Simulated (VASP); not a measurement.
K2S, 3 atoms in the cell. The structure is cubic, space group Fm-3m (No. 225). The conventional cell has a = 7.414 Å, b = 7.414 Å, c = 7.414 Å, α = 90.00°, β = 90.00°, γ = 90.00°. K (site symmetry -43m) has 4 S at 3.21 Å and 6 K at 3.71 Å within 4.2 Å. S (site symmetry m-3m) has 8 K at 3.21 Å within 4.2 Å. 

```yaml
Program: VASP 6.6.1
Task: single point
Functional: PBE
Potentials_or_basis: VASP PAW PBE potentials, release 64 (K_sv, S)
Cutoff: 500 eV
k_mesh: 4 × 4 × 4
Occupations: gaussian, width 0.01 eV
Spin: no spin polarisation
Dipole_correction: no
Further_INCAR_settings: ALGO = Normal; EDIFF = 1e-06; NBANDS = 19
```

Potentials or basis: VASP PAW PBE potentials, release 64 (K_sv, S).

Run with:

```bash
$ cat potpaw_PBE.64/K_sv/POTCAR potpaw_PBE.64/S/POTCAR > POTCAR
$ mpirun -np 1 vasp_std > vasp.out
```

Hardware: 1 thread of Intel(R) Xeon(R) Platinum 8259CL CPU @ 2.50GHz (Skylake/Cascade Lake), with other jobs on the host.

Estimate the wall time of this run.

Run time: 35 s on 1 thread of Intel(R) Xeon(R) Platinum 8259CL CPU @ 2.50GHz (Skylake/Cascade Lake), with other jobs on the host, peak memory 0.23 GiB. Counts: scf iterations 15, k points 8.
